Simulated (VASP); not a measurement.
# Mn (P6/mmm) in VASP: notebook

Runs on Mn. Level: revPBE. Tasks: single point.

Program: VASP 6.6.1. These are calculated values, not measurements. Logs are shortened: lines on timing, memory, paths and dates and some standing lists are left out, and cuts for length are marked.

### 1 The cell of the first run

Symmetry: P6/mmm, No. 191, hexagonal system. Conventional cell: a = 3.978 Å, b = 3.978 Å, c = 2.494 Å, α = 90.00°, β = 90.00°, γ = 120.00°. Within 3.3 Å of Mn (site symmetry 6/mmm) lie 14 Mn at 2.49 to 2.61 Å. Mn (site symmetry -6m2) has 11 Mn at 2.30 to 2.61 Å within 3.0 Å.

### 2 Single point, revPBE (volume scaled by 1.04)

INCAR reads:

```
SYSTEM = Mn
PREC     = Accurate       ! precision mode
ENCUT    = 520            ! plane-wave cutoff, eV
EDIFF    = 1E-6           ! SCF threshold, eV
ISMEAR   = -1             ! smearing method
SIGMA    = 0.1            ! smearing width, eV
LREAL    = .False.        ! projectors in reciprocal space
LASPH    = .True.         ! aspherical terms in the spheres
NELM     = 80             ! most SCF steps
ALGO     = Normal         ! electronic algorithm
ISIF     = 2              ! what is computed and relaxed
LWAVE    = .False.        ! write WAVECAR
LCHARG   = .False.        ! write CHGCAR
GGA      = RE             ! functional
NBANDS   = 26             ! bands
```

KPOINTS reads:

```
regular mesh
0
Gamma
  10 10 14
  0 0 0
```

POSCAR reads:

```
Mn
1.0
    3.9777330442      0.0000000000      0.0000000000
   -1.9888665221      3.4448178657      0.0000000000
    0.0000000000      0.0000000000      2.4937620193
Mn
3
Direct
    0.0000000000      0.0000000000      0.0000000000
    0.3333333333      0.6666666667      0.5000000000
    0.6666666667      0.3333333333      0.5000000000
```

Potentials or basis: VASP PAW PBE potentials, release 64 (Mn_pv).

Command:

```
cat potpaw_PBE.64/Mn_pv/POTCAR > POTCAR
mpirun -np 1 vasp_std > vasp.out
```

OUTCAR:

```text
SYSTEM = Mn
   PREC = Accurate
   ENCUT = 520
   EDIFF = 1E-6
   ISMEAR = -1
   LREAL = .False.
   LASPH = .True.
   NELM = 80
   ISIF = 2
   GGA = RE

 ion  position               nearest neighbor table
   1  0.000  0.000  0.000-   2 2.61   3 2.61   2 2.61   3 2.61   2 2.61   2 2.61   3 2.61   3 2.61
                             3 2.61   3 2.61   2 2.61   2 2.61
   2  0.333  0.667  0.500-   3 2.30   3 2.30   3 2.30   1 2.61   1 2.61   1 2.61   1 2.61   1 2.61
                             1 2.61
   3  0.667  0.333  0.500-   2 2.30   2 2.30   2 2.30   1 2.61   1 2.61   1 2.61   1 2.61   1 2.61
                             1 2.61

  LATTYP: Found a hexagonal cell.
 ALAT       =     3.9777330442
 C/A-ratio  =     0.6269304631

  Lattice vectors:

 A1 = (   3.9777330442,   0.0000000000,   0.0000000000)
 A2 = (  -1.9888665221,   3.4448178657,   0.0000000000)
 A3 = (   0.0000000000,   0.0000000000,   2.4937620193)

Analysis of symmetry for initial positions (statically):
=====================================================================
 Subroutine PRICEL returns:
 Original cell was already a primitive cell.

 Routine SETGRP: Setting up the symmetry group for a
 hexagonal supercell.

 Subroutine GETGRP returns: Found 24 space group operations
 (whereof 24 operations were pure point group operations)
 out of a pool of 24 trial point group operations.

The static configuration has the point symmetry D_6h.

Analysis of symmetry for dynamics (positions and initial velocities):
=====================================================================
 Subroutine PRICEL returns:
 Original cell was already a primitive cell.

 Routine SETGRP: Setting up the symmetry group for a
 hexagonal supercell.

 Subroutine GETGRP returns: Found 24 space group operations
 (whereof 24 operations were pure point group operations)
 out of a pool of 24 trial point group operations.

The dynamic configuration has the point symmetry D_6h.

 Subroutine INISYM returns: Found 24 space group operations
 (whereof 24 operations are pure point group operations),
 and found     1 'primitive' translations

----------------------------------------------------------------------------------------

                                     Primitive cell

  volume of cell :      34.1709

  direct lattice vectors                    reciprocal lattice vectors
     3.977733044  0.000000000  0.000000000     0.251399475  0.145145555  0.000000000
    -1.988866522  3.444817866  0.000000000     0.000000000  0.290291109  0.000000000
     0.000000000  0.000000000  2.493762019     0.000000000  0.000000000  0.401000574

  length of vectors
     3.977733044  3.977733044  2.493762019     0.290291109  0.290291109  0.401000574

  position of ions in fractional coordinates (direct lattice)
     0.000000000  0.000000000  0.000000000
     0.333333333  0.666666667  0.500000000
     0.666666667  0.333333333  0.500000000

  ion indices of the primitive-cell ions
   primitive index   ion index
                 1           1
                 2           2
                 3           3

----------------------------------------------------------------------------------------

 KPOINTS: regular mesh

Automatic generation of k-mesh.
 Grid dimensions read from file:
 generate k-points for:   10   10   14

 Generating k-lattice:

  Cartesian coordinates                     Fractional coordinates (reciprocal lattice)
     0.025139948  0.014514555  0.000000000     0.100000000  0.000000000  0.000000000
     0.000000000  0.029029111  0.000000000     0.000000000  0.100000000  0.000000000
     0.000000000  0.000000000  0.028642898     0.000000000  0.000000000  0.071428571

  Length of vectors
     0.029029111  0.029029111  0.028642898

  Shift w.r.t. Gamma in fractional coordinates (k-lattice)
     0.000000000  0.000000000  0.000000000

 Subroutine IBZKPT returns following result:
 ===========================================

 Found    112 irreducible k-points:

 Following reciprocal coordinates:
            Coordinates               Weight
  0.000000  0.000000  0.000000      1.000000
  0.100000  0.000000  0.000000      6.000000
  0.200000  0.000000  0.000000      6.000000
  0.300000  0.000000  0.000000      6.000000
  0.400000  0.000000  0.000000      6.000000
  0.500000  0.000000  0.000000      3.000000
[... 16 lines left out ...]
  0.300000  0.100000  0.071429     24.000000
  0.400000  0.100000  0.071429     24.000000
 [... further k-points ...]
   k-points           NKPTS =    112   k-points in BZ     NKDIM =    112   number of bands    NBANDS=     26
   number of dos      NEDOS =    301   number of ions     NIONS =      3
   total plane-waves  NPLWV =  18000
   dimension x,y,z NGX =    30 NGY =   30 NGZ =   20
   dimension x,y,z NGXF=    60 NGYF=   60 NGZF=   40
   ions per type =               3
   NGX,Y,Z   is equivalent  to a cutoff of  12.54, 12.54, 13.33 a.u.
   NGXF,Y,Z  is equivalent  to a cutoff of  25.08, 25.08, 26.67 a.u.
 SYSTEM =  Mn
   PREC   = accura    normal or accurate (medium, high low for compatibility)
   ISTART =      0    job   : 0-new  1-cont  2-samecut
   ICHARG =      2    charge: 1-file 2-atom 10-const
   ISPIN  =      1    spin polarized calculation?
   LNONCOLLINEAR =      F non collinear calculations
   LSORBIT =      F    spin-orbit coupling
   LASPH  =      T    aspherical Exc in radial PAW
   ENCUT  =  520.0 eV  38.22 Ry    6.18 a.u.   7.40  7.40  4.64*2*pi/ulx,y,z
   NELM   =     80;   NELMIN=  2; NELMDL= -5     # of ELM steps
   EDIFF  = 0.1E-05   stopping-criterion for ELM
   LREAL  =      F    real-space projection
   EDIFFG = 0.1E-04   stopping-criterion for IOM
   NSW    =      0    number of steps for IOM
   IBRION =     -1    ionic relax: 0-MD 1-quasi-New 2-CG
   NFREE  =      0    steps in history (QN), initial steepest desc. (CG)
   ISIF   =      2    stress and relaxation
   ISYM   =      2    0-nonsym 1-usesym 2-fastsym
   POTIM  = 0.5000    time-step for ionic-motion
   TEBEG  =    0.0;   TEEND  =   0.0 temperature during run
   PSTRESS=    0.0 pullay stress
   NELECT =      39.0000    total number of electrons
   NUPDOWN=      -1.0000    fix difference up-down
   EMIN   =  10.00;   EMAX   =-10.00  energy-range for DOS
   EFERMI =   0.00;   METHOD = LEGACY
   ISMEAR =    -1;   SIGMA  =   0.10  broadening in eV -4-tet -1-fermi 0-gaus
   EFERMI_NEDOS =   21; number of points for ismear=-14 and -15
   IALGO  =     38    algorithm
   IMIX   =      4    mixing-type and parameters
     AMIX     =   0.40;   BMIX     =  1.00
     AMIX_MAG =   1.60;   BMIX_MAG =  1.00
  volume/ion in A,a.u.               =      11.39        76.87
  Fermi-wavevector in a.u.,A,eV,Ry     =   1.710845  3.233029 39.824137  2.926992
  Thomas-Fermi vector in A             =   2.789069
   LORBIT       =      0    0 simple, 1 ext, 2 COOP (PROOUT), +10 PAW based schemes
   GGA     = RE    functional components
   LHFCALC =     F    Hartree Fock is set to
   AEXX    =    0.0000 exact exchange contribution
   IVDW    =     0    specifies the selected vdW correction
   LEPSILON=     F    determine dielectric tensor
   LRPA    =     F    only Hartree local field effects (RPA)
 non-spin polarized calculation
  energy-cutoff  :      520.00
  volume of cell :       34.17
 maximum number of plane-waves:       945
 NGX is ok and might be reduce to    30
   NGX = 15   NGY = 15   NGZ =  9

 number of electron      38.9999959 magnetization

 Free energy of the ion-electron system (eV)
  ---------------------------------------------------
  ext. energy  EPLUGINS =         0.00000000
  ---------------------------------------------------
  free energy    TOTEN  =       -25.42706863 eV

  energy without entropy =      -25.30298669  energy(sigma->0) =      -25.36502766

 E-fermi :   9.7265     XC(G=0): -13.5675

 val. band max:        9.7136451243   @ k =   0.2000   0.0000   0.2143
 cond. band min:       9.7408815929   @ k =   0.0000   0.0000   0.0714
 fundamental gap:      0.0272364686
 Fermi energy:         9.7265161939

 k-point     1 :       0.0000    0.0000    0.0000
  band No.  band energies     occupation
      1     -38.4978      2.00000
      2     -38.4978      2.00000
      3     -38.2164      2.00000
      4     -38.2164      2.00000
      5     -38.1357      2.00000
      6     -37.9857      2.00000
[... 18 lines left out ...]
     25      11.5063      0.00000
     26      17.9686      0.00000

 k-point     2 :       0.1000    0.0000    0.0000
  band No.  band energies     occupation
      1     -38.5135      2.00000
      2     -38.4995      2.00000
      3     -38.1969      2.00000
      4     -38.1930      2.00000
      5     -38.1312      2.00000
      6     -37.9881      2.00000
[... 18 lines left out ...]
     25      11.4893      0.00000
     26      16.1962      0.00000

 k-point     3 :       0.2000    0.0000    0.0000
  band No.  band energies     occupation
      1     -38.5482      2.00000
      2     -38.4933      2.00000
      3     -38.1510      2.00000
      4     -38.1380      2.00000
      5     -38.1183      2.00000
      6     -37.9954      2.00000
[... 18 lines left out ...]
     25      11.4375      0.00000
     26      14.4626      0.00000

 k-point     4 :       0.3000    0.0000    0.0000
  band No.  band energies     occupation
      1     -38.5831      2.00000
      2     -38.4639      2.00000
      3     -38.0991      2.00000
      4     -38.0983      2.00000
      5     -38.0787      2.00000
      6     -38.0414      2.00000
[... 18 lines left out ...]
     25      11.3481      0.00000
     26      13.0194      0.00000
[... 496 lines left out ...]
      1     -38.5601      2.00000
      2     -38.4822      2.00000
      3     -38.1360      2.00000
      4     -38.1094      2.00000
      5     -38.0896      2.00000
      6     -38.0233      2.00000
[... 18 lines left out ...]
     25      11.3647      0.00000
     26      13.7131      0.00000

 k-point    23 :       0.3000    0.1000    0.0714
  band No.  band energies     occupation
      1     -38.5853      2.00000
      2     -38.4423      2.00000
      3     -38.1245      2.00000
      4     -38.0989      2.00000
      5     -38.0639      2.00000
      6     -38.0451      2.00000
[... 18 lines left out ...]
     25      11.2988      0.00000
     26      12.4616      0.00000

 k-point    24 :       0.4000    0.1000    0.0714
  band No.  band energies     occupation
      1     -38.5997      2.00000
      2     -38.3892      2.00000
      3     -38.1990      2.00000
      4     -38.0866      2.00000
      5     -38.0515      2.00000
      6     -38.0299      2.00000
[... 18 lines left out ...]
     25      11.4212      0.00000
     26      11.6391      0.00000

 [... further k-points ...]

------------------------ aborting loop because EDIFF is reached ----------------------------------------

  FORCE on cell =-STRESS in cart. coord.  units (eV):
  Direction    XX          YY          ZZ          XY          YZ          ZX
  --------------------------------------------------------------------------------------
  -------------------------------------------------------------------------------------
  Total       -2.0168324     -2.0168324     -1.9039716      0.0000000      0.0000000      0.0000000
  in kB      -94.5634881    -94.5634881    -89.2717684      0.0000000      0.0000000      0.0000000
  external PRESSURE =     -92.7995816 kB  Pullay stress =       0.0000000 kB

 VOLUME and BASIS-vectors are now :
 -----------------------------------------------------------------------------
  energy-cutoff  :      520.00
  volume of cell :       34.17
      direct lattice vectors                 reciprocal lattice vectors
     3.977733044  0.000000000  0.000000000     0.251399475  0.145145555  0.000000000
    -1.988866522  3.444817866  0.000000000     0.000000000  0.290291109  0.000000000
     0.000000000  0.000000000  2.493762019     0.000000000  0.000000000  0.401000574

 POSITION                                       TOTAL-FORCE (eV/Angst)
 -----------------------------------------------------------------------------------
      0.00000      0.00000      0.00000         0.000000      0.000000      0.000000
     -0.00000      2.29655      1.24688         0.000000      0.000000      0.000000
      1.98887      1.14827      1.24688        -0.000000      0.000000      0.000000
 -----------------------------------------------------------------------------------
    total drift:                               -0.000000      0.000000      0.000000

  FREE ENERGIE OF THE ION-ELECTRON SYSTEM (eV)
  ---------------------------------------------------
  free  energy   TOTEN  =       -25.4270686324 eV

  energy  without entropy=      -25.3029866884  energy(sigma->0) =      -25.36502766
```

Run time: 43 s. Hardware: 1 thread of Intel Xeon 6975P-C (Granite Rapids), shared host; peak memory 0.19 GiB.

Results:

```yaml
Free_energy: -25.4271 eV
Pressure: -9.3 GPa
```

Stress tensor (GPa, compression positive):
```
-9.46  0.00  0.00
 0.00 -9.46  0.00
 0.00  0.00 -8.93
```

Levels at points of the mesh, in eV from the Fermi level:
| k point | band 16 | band 17 | band 18 | band 19 | band 20 | band 21 | band 22 | band 23 |
| --- | --- | --- | --- | --- | --- | --- | --- | --- |
| (0.00, 0.00, 0.00) | -1.60 | -1.05 | -0.50 | -0.50 | -0.07 | -0.07 | 0.02 | 0.02 |
| (0.50, 0.00, 0.00) | -1.39 | -1.06 | -0.86 | 0.07 | 0.14 | 1.08 | 1.12 | 1.28 |
| (0.00, 0.00, 0.50) | -0.67 | -0.67 | -0.57 | -0.57 | 1.27 | 1.27 | 1.63 | 1.63 |
| (0.50, 0.00, 0.50) | -1.23 | -0.69 | -0.58 | -0.07 | 0.38 | 1.07 | 1.41 | 1.59 |

Caveat: the PAW data sets were made with another functional, which shifts forces and pressure a little; the run has no spin polarisation. Spin polarisation is off, so any magnetic state and its effect on volume and gap are missing.

### 3 Single point, revPBE (volume scaled by 1.08)

INCAR reads:

```
PREC = Accurate ; ENCUT = 520
EDIFF = 1E-6 ; ISMEAR = -1
SIGMA = 0.1 ; LREAL = False
LASPH = True ; NELM = 80
ALGO = Normal ; ISIF = 2
LWAVE = False ; LCHARG = False
GGA = RE ; NBANDS = 26
```

KPOINTS reads:

```
regular mesh
0
Gamma
  10 10 14
```

POSCAR reads:

```
Mn
1.0
    4.0280894411      0.0000000000      0.0000000000
   -2.0140447205      3.4884277847      0.0000000000
    0.0000000000      0.0000000000      2.5253319785
Mn
3
Direct
    0.0000000000      0.0000000000      0.0000000000
    0.3333333333      0.6666666667      0.5000000000
    0.6666666667      0.3333333333      0.5000000000
```

Potentials or basis: VASP PAW PBE potentials, release 64 (Mn_pv).

Command:

```
cat potpaw_PBE.64/Mn_pv/POTCAR > POTCAR
mpirun -np 1 vasp_std > vasp.out
```

It took 46 s on 1 thread of Intel Xeon 6975P-C (Granite Rapids), shared host; peak memory 0.2 GiB.

Results (log left out):

```
Free energy : -25.3195 eV
Pressure    : -16.8 GPa
```

Stress tensor (GPa, compression positive):
```
-17.19   0.00   0.00
  0.00 -17.19   0.00
  0.00   0.00 -16.12
```

Levels at points of the mesh, in eV from the Fermi level:
```csv
k point,band 16,band 17,band 18,band 19,band 20,band 21,band 22,band 23
"(0.00, 0.00, 0.00)",-1.53,-1.00,-0.47,-0.47,-0.07,-0.07,0.02,0.02
"(0.50, 0.00, 0.00)",-1.31,-1.01,-0.81,0.07,0.13,1.02,1.07,1.21
"(0.00, 0.00, 0.50)",-0.65,-0.65,-0.54,-0.54,1.20,1.20,1.54,1.54
"(0.50, 0.00, 0.50)",-1.15,-0.66,-0.55,-0.10,0.36,1.02,1.33,1.50
```

Caveat: the PAW data sets were made with another functional, which shifts forces and pressure a little; the run has no spin polarisation. Spin polarisation is off, so any magnetic state and its effect on volume and gap are missing.

[end of part 1 of 2]
